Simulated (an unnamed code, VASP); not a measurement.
# ScTeI4: VASP beside the unnamed code

File INCAR:

```
SYSTEM = ScTeI4
PREC     = Accurate       ! precision mode
ENCUT    = 600            ! plane-wave cutoff, eV
EDIFF    = 1E-6           ! SCF threshold, eV
ISMEAR   = 0              ! smearing method
SIGMA    = 0.1            ! smearing width, eV
LREAL    = .FALSE.        ! projectors in reciprocal space
LASPH    = .TRUE.         ! aspherical terms in the spheres
NELM     = 100            ! most SCF steps
ALGO     = Normal         ! electronic algorithm
ISIF     = 3              ! what is computed and relaxed
LWAVE    = .FALSE.        ! write WAVECAR
LCHARG   = .FALSE.        ! write CHGCAR
GGA      = PE             ! functional
IBRION   = 2              ! ionic algorithm
NSW      = 90             ! ionic steps
EDIFFG   = -0.04          ! ionic threshold
```

The input KPOINTS:

```
regular mesh
0
G
  3 3 4
  0 0 0
```

The input POSCAR:

```
ScTeI4
1.0
    6.6506445400      0.0000000000      0.0000000000
   -3.3253222700      5.7596271200      0.0000000000
    0.0000000000      0.0000000000      6.3370038700
Sc Te I
1 1 4
Direct
    0.3333333300      0.6666666700      0.0000000000
    0.3333333300      0.6666666700      0.5000000000
    0.6666666700      0.3333333300      0.5000000000
    0.5194118400      0.4805881600      0.0000000000
    0.5194118400      0.0388236900      0.0000000000
    0.9611763100      0.4805881600      0.0000000000
```

Input for the unnamed code:

```yaml
crystal:
  lattice:
    - [6.65064454, 0.0, 0.0]
    - [-3.32532227, 5.75962712, 0.0]
    - [0.0, 0.0, 6.33700387]
  atoms:
    - { symbol: Sc, position: [0.33333333, 0.66666667, 0.0] }
    - { symbol: Te, position: [0.33333333, 0.66666667, 0.5] }
    - { symbol: I, position: [0.66666667, 0.33333333, 0.5] }
    - { symbol: I, position: [0.51941184, 0.48058816, 0.0] }
    - { symbol: I, position: [0.51941184, 0.03882369, 0.0] }
    - { symbol: I, position: [0.96117631, 0.48058816, 0.0] }
basis:
  ecutwfc: 420
kpoints:
  mp_grid: { grid: [3, 3, 4] }
hamiltonian:
  xc: pbe
scf:
  occupations: { method: gaussian, width: 0.1 }
  lower_state_search: "off"
output:
  forces: true
  stress: true
  eigenvalues: true
relax:
  adjacent_minimum: "off"
  f_tol: 0.04
  max_steps: 70
  cell: { stress_tol: 0.4 }
```

Alike in both runs: task relaxation of cell and atoms; functional PBE; k mesh 3 × 3 × 4; occupations gaussian, width 0.1 eV; no spin polarisation.

```csv
,VASP,unnamed code
version,VASP 6.6.1,unnamed code
potentials or method,"VASP PAW PBE potentials, release 64 (Sc_sv, Te, I)","scalar-relativistic, plane waves, PAW"
plane-wave cutoff (eV),600,420
valence electrons in the cell,45,95
```

The unnamed code gave:

| Item | Value |
| --- | --- |
| gap on the k mesh at the Fermi level, each at its own relaxed structure (eV) | none |
| relaxed volume (Å³/atom) | 63.66 |
| relaxed length of the cell vector where the two differ most in proportion (Å) | 8.867 |

Question: Which values does VASP return?

Answer: gap on the k mesh at the Fermi level, each at its own relaxed structure (eV): none; relaxed volume (Å³/atom): 63.26; relaxed length of the cell vector where the two differ most in proportion (Å): 8.843.

A gap of «none» marks a metal or a gap that the smearing closes. VASP's potentials hold 45 valence electrons a cell and the unnamed code's 95, so a difference there can come from the potentials and not from the codes.

The k mesh is coarse, so the values compare programs but aren't converged. Spin-orbit coupling is off throughout. Noted on VASP's run: the volume moved by over 15 %.

How long it took:

|  | VASP | unnamed code |
| --- | --- | --- |
| wall time | not given | 89 s |
| run on | 1 core | 1 thread |
| processor | AMD EPYC 7R43 (Zen 3) | AMD EPYC 9R45 (Zen 5) |
| launch command | `mpirun -np 1 vasp_std > vasp.out` | `dft run input.yaml --threads 1 --pin off --max-ram 2560MiB --backend cpu --events-out ev --progress --plain --runs-dir out` |

Each run was timed once on a shared host, so it is rough. The unnamed code's time covers its whole relaxation, of 15 steps. The unnamed code was a development build. These times show the scale of the cost.
